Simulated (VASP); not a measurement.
Wanted: the native input for a VASP 6.6.1 run.

```yaml
Task: single point
Functional: LDA
Potentials_or_basis: VASP PAW LDA potentials, release 64 (Cd)
Cutoff: 520 eV
k_mesh: 14 × 14 × 14
Occupations: fermi-dirac, width 0.1 eV
Spin: no spin polarisation
Dipole_correction: no
Further_INCAR_settings: ALGO = Normal; EDIFF = 1e-06; NBANDS = 19
```

The structure of Cd lies in POSCAR:

```
Cd
1.0
    0.0000000000      3.1544689498      3.1544689498
    3.1544689498      0.0000000000      3.1544689498
    3.1544689498      3.1544689498      0.0000000000
Cd
2
Direct
    0.1250000000      0.1250000000      0.1250000000
    0.8750000000      0.8750000000      0.8750000000
```

This isn't the form of Cd at room conditions, which is hcp.

One way to write it, as run:

INCAR

```
SYSTEM = Cd
PREC = Accurate
ENCUT = 520
EDIFF = 1E-6
ISMEAR = -1
SIGMA = 0.1
LREAL = .FALSE.
LASPH = .TRUE.
NELM = 60
ALGO = Normal
ISIF = 2
LWAVE = .FALSE.
LCHARG = .FALSE.
GGA = CA
NBANDS = 19
```

KPOINTS

```
regular mesh
0
G
  14 14 14
  0 0 0
```

Potentials or basis: VASP PAW LDA potentials, release 64 (Cd).

The run is started by

```bash
$ cat potpaw_LDA.64/Cd/POTCAR > POTCAR
$ mpirun -np 1 vasp_std > vasp.out
```

Results of the run:

```json
{"Pressure": "0.5 GPa", "Band gap on the k mesh": "zero (bands 12 and 13 overlap by 5.63 eV)"}
```

Run time: 66 s on 1 thread of Intel Xeon 8481C, with other jobs on the host, peak memory 0.24 GiB.
